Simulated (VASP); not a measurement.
# Ca2Al2O3 (P1) in VASP: relaxation of cell and atoms with PBE

Aim: the relaxation of cell and atoms of Ca2Al2O3 with PBE.

All numbers are computed with VASP 6.6.1; they aren't measurements. Logs are shortened: lines on timing, memory, paths and dates and some standing lists are left out, and cuts for length are marked.

### 1 The cell of the first run

The typed cell holds 7 atoms: a = 5.156 Å, b = 5.278 Å, c = 5.232 Å, α = 62.33°, β = 63.32°, γ = 63.20°.

### 2 Relaxation of cell and atoms, PBE

Input file INCAR:

```
SYSTEM = Ca2Al2O3
PREC     = Accurate       ! precision mode
ENCUT    = 600            ! plane-wave cutoff, eV
EDIFF    = 1E-6           ! SCF threshold, eV
ISMEAR   = 0              ! smearing method
SIGMA    = 0.2            ! smearing width, eV
LREAL    = .False.        ! projectors in reciprocal space
LASPH    = .True.         ! aspherical terms in the spheres
NELM     = 60             ! most SCF steps
ALGO     = Normal         ! electronic algorithm
ISIF     = 3              ! what is computed and relaxed
LWAVE    = .False.        ! write WAVECAR
LCHARG   = .False.        ! write CHGCAR
GGA      = PE             ! functional
IBRION   = 2              ! ionic algorithm
NSW      = 80             ! ionic steps
EDIFFG   = -0.025         ! ionic threshold
KPAR     = 4
```

Input file KPOINTS:

```
regular mesh
0
Gamma
  6 6 6
  0 0 0
```

Input file POSCAR:

```
Ca2Al2O3
1.0
    2.6753216881      1.5614598623      4.1218121462
   -2.7923787266      1.5534380703      4.2004028165
   -0.0654755949     -3.1521414550      4.1749945906
Ca Al O
2 2 3
Direct
   -0.0161200780      0.0086889022     -0.0479180284
    0.4871335627      0.5220867841      0.5163267615
    0.7516038693      0.7742050649      0.7990811208
    0.2844561125      0.1904983008      0.2825848057
    0.4804838114      1.0157308126      0.0183483321
   -0.0029793527      0.0166880603      0.4667950139
    1.0154220748      0.4721020751     -0.0352180056
```

Potentials or basis: VASP PAW PBE potentials, release 64 (Ca_sv, Al, O).

Run with:

```sh
$ cat potpaw_PBE.64/Ca_sv/POTCAR potpaw_PBE.64/Al/POTCAR potpaw_PBE.64/O/POTCAR > POTCAR
$ mpirun -np 4 vasp_std > vasp.out
```

OUTCAR:

```text
SYSTEM = Ca2Al2O3
   PREC = Accurate
   ENCUT = 600
   EDIFF = 1E-6
   ISMEAR = 0
   LREAL = .False.
   LASPH = .True.
   NELM = 60
   ISIF = 3
   GGA = PE
   IBRION = 2
   NSW = 80
   EDIFFG = -0.025

 ion  position               nearest neighbor table
   1  0.984  0.009  0.952-   5 2.44   6 2.49   7 2.56   3 2.59   4 2.99   4 3.12
   2  0.487  0.522  0.516-   7 2.52   4 2.97   3 3.18   4 3.23   3 3.25
   3  0.752  0.774  0.799-   7 1.72   5 1.79   6 1.92   1 2.59   2 3.18   2 3.25
   4  0.284  0.190  0.283-   5 1.69   6 1.76   7 2.19   2 2.97   1 2.99   1 3.12   2 3.23
   5  0.480  0.016  0.018-   4 1.69   3 1.79   1 2.44
   6  0.997  0.017  0.467-   4 1.76   3 1.92   1 2.49
   7  0.015  0.472  0.965-   3 1.72   4 2.19   2 2.52   1 2.56

  LATTYP: Found a triclinic cell.
 ALAT       =     8.8868190803
 B/A-ratio  =     0.5801905804
 C/A-ratio  =     0.6119928131
 COS(alpha) =     0.0055972525
 COS(beta)  =     0.3142412445
 COS(gamma) =     0.8479373648

  Lattice vectors:

 A1 = (  -0.1170570385,   3.1148979326,   8.3222149627)
 A2 = (   2.6753216881,   1.5614598623,   4.1218121462)
 A3 = (  -2.7269031317,   4.7055795253,   0.0254082259)

Analysis of symmetry for initial positions (statically):
=====================================================================
 Subroutine PRICEL returns:
 Original cell was already a primitive cell.

 Routine SETGRP: Setting up the symmetry group for a
 triclinic supercell.

 Subroutine GETGRP returns: Found  1 space group operations
 (whereof  1 operations were pure point group operations)
 out of a pool of  2 trial point group operations.

The static configuration has the point symmetry C_1 .

Analysis of symmetry for dynamics (positions and initial velocities):
=====================================================================
 Subroutine PRICEL returns:
 Original cell was already a primitive cell.

 Routine SETGRP: Setting up the symmetry group for a
 triclinic supercell.

 Subroutine GETGRP returns: Found  1 space group operations
 (whereof  1 operations were pure point group operations)
 out of a pool of  2 trial point group operations.

The dynamic configuration has the point symmetry C_1 .

 Subroutine INISYM returns: Found  1 space group operations
 (whereof  1 operations are pure point group operations),
 and found     1 'primitive' translations

----------------------------------------------------------------------------------------

                                     Primitive cell

  volume of cell :     107.2467

  direct lattice vectors                    reciprocal lattice vectors
     2.675321688  1.561459862  4.121812146     0.183929831  0.106139833  0.083020631
    -2.792378727  1.553438070  4.200402816    -0.181932212  0.106663761  0.077678458
    -0.065475595 -3.152141455  4.174994591     0.001452544 -0.212100686  0.079406987

  length of vectors
     5.156048720  5.277682504  5.231716988     0.228009369  0.224745257  0.226482406

  position of ions in fractional coordinates (direct lattice)
     0.983879922  0.008688902  0.952081972
     0.487133563  0.522086784  0.516326761
     0.751603869  0.774205065  0.799081121
     0.284456113  0.190498301  0.282584806
     0.480483811  0.015730813  0.018348332
     0.997020647  0.016688060  0.466795014
     0.015422075  0.472102075  0.964781994

  ion indices of the primitive-cell ions
   primitive index   ion index
                 1           1
                 2           2
                 3           3
                 4           4
                 5           5
                 6           6
                 7           7

----------------------------------------------------------------------------------------

 KPOINTS: regular mesh

Automatic generation of k-mesh.
 Grid dimensions read from file:
 generate k-points for:    6    6    6

 Generating k-lattice:

  Cartesian coordinates                     Fractional coordinates (reciprocal lattice)
     0.030654972  0.017689972  0.013836772     0.166666667  0.000000000  0.000000000
    -0.030322035  0.017777293  0.012946410    -0.000000000  0.166666667  0.000000000
     0.000242091 -0.035350114  0.013234498    -0.000000000  0.000000000  0.166666667

  Length of vectors
     0.038001561  0.037457543  0.037747068

  Shift w.r.t. Gamma in fractional coordinates (k-lattice)
     0.000000000  0.000000000  0.000000000

 Subroutine IBZKPT returns following result:
 ===========================================

 Found    112 irreducible k-points:

 Following reciprocal coordinates:
            Coordinates               Weight
  0.000000  0.000000  0.000000      1.000000
  0.166667  0.000000 -0.000000      2.000000
  0.333333  0.000000 -0.000000      2.000000
  0.500000  0.000000  0.000000      1.000000
  0.000000  0.166667  0.000000      2.000000
  0.166667  0.166667  0.000000      2.000000
[... 16 lines left out ...]
  0.333333  0.000000  0.166667      2.000000
  0.500000  0.000000  0.166667      2.000000
 [... further k-points ...]
   k-points           NKPTS =    112   k-points in BZ     NKDIM =    112   number of bands    NBANDS=     26
   number of dos      NEDOS =    301   number of ions     NIONS =      7
   total plane-waves  NPLWV =  74088
   dimension x,y,z NGX =    42 NGY =   42 NGZ =   42
   dimension x,y,z NGXF=    84 NGYF=   84 NGZF=   84
   ions per type =               2   2   3
   NGX,Y,Z   is equivalent  to a cutoff of  13.54, 13.23, 13.35 a.u.
   NGXF,Y,Z  is equivalent  to a cutoff of  27.08, 26.46, 26.69 a.u.
 SYSTEM =  Ca2Al2O3
   PREC   = accura    normal or accurate (medium, high low for compatibility)
   ISTART =      0    job   : 0-new  1-cont  2-samecut
   ICHARG =      2    charge: 1-file 2-atom 10-const
   ISPIN  =      1    spin polarized calculation?
   LNONCOLLINEAR =      F non collinear calculations
   LSORBIT =      F    spin-orbit coupling
   LASPH  =      T    aspherical Exc in radial PAW
   ENCUT  =  600.0 eV  44.10 Ry    6.64 a.u.  10.30 10.54 10.45*2*pi/ulx,y,z
   NELM   =     60;   NELMIN=  2; NELMDL= -5     # of ELM steps
   EDIFF  = 0.1E-05   stopping-criterion for ELM
   LREAL  =      F    real-space projection
   EDIFFG = -.3E-01   stopping-criterion for IOM
   NSW    =     80    number of steps for IOM
   IBRION =      2    ionic relax: 0-MD 1-quasi-New 2-CG
   NFREE  =      1    steps in history (QN), initial steepest desc. (CG)
   ISIF   =      3    stress and relaxation
   ISYM   =      2    0-nonsym 1-usesym 2-fastsym
   POTIM  = 0.5000    time-step for ionic-motion
   TEBEG  =    0.0;   TEEND  =   0.0 temperature during run
   PSTRESS=    0.0 pullay stress
   NELECT =      44.0000    total number of electrons
   NUPDOWN=      -1.0000    fix difference up-down
   EMIN   =  10.00;   EMAX   =-10.00  energy-range for DOS
   EFERMI =   0.00;   METHOD = LEGACY
   ISMEAR =     0;   SIGMA  =   0.20  broadening in eV -4-tet -1-fermi 0-gaus
   EFERMI_NEDOS =   21; number of points for ismear=-14 and -15
   IALGO  =     38    algorithm
   IMIX   =      4    mixing-type and parameters
     AMIX     =   0.40;   BMIX     =  1.00
     AMIX_MAG =   1.60;   BMIX_MAG =  1.00
  volume/ion in A,a.u.               =      15.32       103.39
  Fermi-wavevector in a.u.,A,eV,Ry     =   1.216460  2.298776 20.133557  1.479775
  Thomas-Fermi vector in A             =   2.351813
   LORBIT       =      0    0 simple, 1 ext, 2 COOP (PROOUT), +10 PAW based schemes
   GGA     = PE    functional components
   LHFCALC =     F    Hartree Fock is set to
   AEXX    =    0.0000 exact exchange contribution
   IVDW    =     0    specifies the selected vdW correction
   LEPSILON=     F    determine dielectric tensor
   LRPA    =     F    only Hartree local field effects (RPA)
 conjugate gradient relaxation of ions
 non-spin polarized calculation
 Gauss-broadening in eV      SIGMA  =   0.20
  energy-cutoff  :      600.00
  volume of cell :      107.25
 maximum number of plane-waves:      3601
 NGX is ok and might be reduce to    42

--------------------------------------- Ionic step        1  -------------------------------------------

 number of electron      44.0000004 magnetization

 Free energy of the ion-electron system (eV)
  ---------------------------------------------------
  ext. energy  EPLUGINS =         0.00000000
  ---------------------------------------------------
  free energy    TOTEN  =       -40.25468368 eV

  energy without entropy =      -40.24458830  energy(sigma->0) =      -40.24963599

------------------------ aborting loop because EDIFF is reached ----------------------------------------

  FORCE on cell =-STRESS in cart. coord.  units (eV):
  Direction    XX          YY          ZZ          XY          YZ          ZX
  --------------------------------------------------------------------------------------
  -------------------------------------------------------------------------------------
  Total        2.0782953      1.3289605      5.2344668      0.7705371     -0.0822718     -0.7888094
  in kB       31.0480314     19.8535832     78.1986526     11.5111942     -1.2290727    -11.7841677
  external PRESSURE =      43.0334224 kB  Pullay stress =       0.0000000 kB
[... 104 lines left out ...]
  FREE ENERGIE OF THE ION-ELECTRON SYSTEM (eV)
  ---------------------------------------------------
  free  energy   TOTEN  =       -41.4110681532 eV

  energy  without entropy=      -41.4025276610  energy(sigma->0) =      -41.40679791

 E-fermi :   5.5867     XC(G=0): -10.0049

 val. band max:        5.4564967641   @ k =   0.5000   0.5000   0.5000
 cond. band min:       5.5977078550   @ k =   0.0000  -0.0000   0.1667
 fundamental gap:      0.1412110909
 Fermi energy:         5.5866895814

 k-point     1 :       0.0000    0.0000    0.0000
  band No.  band energies     occupation
      1     -35.6641      2.00000
      2     -35.5723      2.00000
      3     -16.7809      2.00000
      4     -16.7568      2.00000
      5     -16.7242      2.00000
      6     -16.6383      2.00000
[... 685 lines left out ...]
     25       8.3638      0.00000
     26       9.1890      0.00000

 [... further k-points ...]

[... ionic steps 4 to 30 ...]

--------------------------------------- Ionic step       31  -------------------------------------------

 number of electron      44.0000000 magnetization

------------------------ aborting loop because EDIFF is reached ----------------------------------------

  FORCE on cell =-STRESS in cart. coord.  units (eV):
  Direction    XX          YY          ZZ          XY          YZ          ZX
  --------------------------------------------------------------------------------------
  -------------------------------------------------------------------------------------
  Total       -0.0763185     -0.0523782      0.0253341      0.0189228      0.0272870      0.0345769
  in kB       -1.1592218     -0.7955859      0.3848059      0.2874236      0.4144690      0.5251976
  external PRESSURE =      -0.5233340 kB  Pullay stress =       0.0000000 kB
[... 67 lines left out ...]
  energy  without entropy=      -42.2178368239  energy(sigma->0) =      -42.22193606

--------------------------------------- Ionic step       33  -------------------------------------------

 number of electron      44.0000001 magnetization

 Free energy of the ion-electron system (eV)
  ---------------------------------------------------
  ext. energy  EPLUGINS =         0.00000000
  ---------------------------------------------------
  free energy    TOTEN  =       -42.22642429 eV

  energy without entropy =      -42.21823158  energy(sigma->0) =      -42.22232793

 E-fermi :   5.6554     XC(G=0):  -9.9648

 val. band max:        5.6285650503   @ k =   0.1667   0.1667   0.1667
 cond. band min:       5.7360106230   @ k =   0.0000  -0.0000   0.1667
 fundamental gap:      0.1074455727
 Fermi energy:         5.6554222382

 k-point     1 :       0.0000    0.0000    0.0000
  band No.  band energies     occupation
      1     -35.8642      2.00000
      2     -35.4762      2.00000
      3     -16.9219      2.00000
      4     -16.9193      2.00000
      5     -16.9177      2.00000
      6     -16.5969      2.00000
[... 685 lines left out ...]
     25       8.3558      0.00000
     26       9.0877      0.00000

 [... further k-points ...]

------------------------ aborting loop because EDIFF is reached ----------------------------------------

  FORCE on cell =-STRESS in cart. coord.  units (eV):
  Direction    XX          YY          ZZ          XY          YZ          ZX
  --------------------------------------------------------------------------------------
  -------------------------------------------------------------------------------------
  Total       -0.0296652     -0.0139827      0.0118735     -0.0085189      0.0032420     -0.0304145
  in kB       -0.4507845     -0.2124778      0.1804272     -0.1294517      0.0492648     -0.4621718
  external PRESSURE =      -0.1609450 kB  Pullay stress =       0.0000000 kB
[... 22 lines left out ...]
  FREE ENERGIE OF THE ION-ELECTRON SYSTEM (eV)
  ---------------------------------------------------
  free  energy   TOTEN  =       -42.2264242878 eV

  energy  without entropy=      -42.2182315768  energy(sigma->0) =      -42.22232793

 reached required accuracy - stopping structural energy minimisation
```

It took 26 min on 4 MPI ranks of Intel Xeon Platinum 8559C (Emerald Rapids), shared host; peak memory 0.54 GiB.

What came out:

| Property | Result |
| --- | --- |
| Free energy | -42.2264 eV |
| Relaxed volume | 15.06 Å³/atom |
| Relaxed cell | a = 5.223 Å, b = 5.214 Å, c = 5.227 Å, α = 62.16°, β = 62.12°, γ = 62.11° |
| Space group after relaxing (to 0.1 Å) | R32 (No. 155) |
| Energy gained by relaxing | 281.7 meV/atom |
| Ionic steps | 33 |
| Pressure after relaxing | 0.0 GPa |
| Largest force after relaxing | 0.020 eV/Å |
| Band gap on the k mesh | zero (bands 22 and 23 overlap by 0.44 eV) |

Forces on the atoms (eV/Å):
```
Ca  -0.002  0.006  0.004
Ca   0.010 -0.008 -0.001
Al  -0.005 -0.004 -0.018
Al   0.003 -0.007  0.009
O   -0.003  0.000 -0.013
O    0.011  0.005  0.009
O   -0.014  0.008  0.010
```

Step by step:
| step | energy change (eV) | largest force (eV/Å) | pressure (GPa) | volume (Å³) |
| --- | --- | --- | --- | --- |
| 1 | 0.0000 | 4.1846 | 4.30 | 107.25 |
| 2 | -1.0985 | 3.0695 | -6.15 | 113.73 |
| 3 | -1.1564 | 2.7645 | -4.85 | 112.35 |
| 4 | -1.7667 | 1.4580 | -1.50 | 106.71 |
| 5 | -1.8288 | 1.0271 | 0.76 | 104.24 |
| 6 | -1.8298 | 1.0059 | 0.49 | 104.54 |
| 7 | -1.8878 | 0.5334 | 0.57 | 104.90 |
| 8 | -1.8889 | 0.4318 | 0.52 | 104.86 |
| 9 | -1.9171 | 0.2757 | -0.01 | 105.72 |
| 10 | -1.9187 | 0.3377 | -0.15 | 105.97 |
| 11 | -1.9326 | 0.1532 | -0.28 | 106.12 |
| 12 | -1.9342 | 0.1848 | -0.33 | 106.18 |
| 13 | -1.9395 | 0.1245 | 0.02 | 105.69 |
| 14 | -1.9398 | 0.1769 | 0.14 | 105.54 |
| 15 | -1.9436 | 0.0821 | 0.04 | 105.45 |
| 16 | -1.9440 | 0.1028 | 0.00 | 105.42 |
| 17 | -1.9455 | 0.1229 | 0.06 | 105.37 |
| 18 | -1.9455 | 0.1260 | 0.06 | 105.37 |
| 19 | -1.9472 | 0.0902 | 0.03 | 105.43 |
| 20 | -1.9485 | 0.1202 | 0.01 | 105.54 |
| 21 | -1.9496 | 0.1100 | -0.04 | 105.58 |
| 22 | -1.9525 | 0.1108 | -0.14 | 105.68 |
| 23 | -1.9556 | 0.1472 | -0.34 | 105.89 |
| 24 | -1.9596 | 0.1382 | -0.08 | 105.59 |
| 25 | -1.9624 | 0.1881 | 0.37 | 105.11 |
| 26 | -1.9657 | 0.1398 | 0.31 | 105.12 |
| 27 | -1.9687 | 0.0999 | 0.20 | 105.12 |
| 28 | -1.9688 | 0.1026 | 0.21 | 105.12 |
| 29 | -1.9700 | 0.0883 | 0.04 | 105.32 |
| 30 | -1.9704 | 0.0729 | -0.15 | 105.54 |
| 31 | -1.9711 | 0.0534 | -0.05 | 105.48 |
| 32 | -1.9714 | 0.0698 | 0.06 | 105.40 |
| 33 | -1.9717 | 0.0196 | -0.02 | 105.44 |

Final structure:
```
Ca Al O
1.0
     2.69709    1.55313    4.19403
    -2.68678    1.55262    4.18950
     0.00446   -3.11749    4.19599
Ca Al O
2 2 3
Direct
  0.99832 0.00082 0.00075
  0.49835 0.50166 0.50001
  0.75667 0.75796 0.75852
  0.24113 0.24384 0.24206
  0.50503 0.95564 0.04679
  0.95540 0.04384 0.49858
  0.04510 0.49623 0.95330
```

The gap in the log of VASP goes by the Fermi energy; the results here count the filled bands.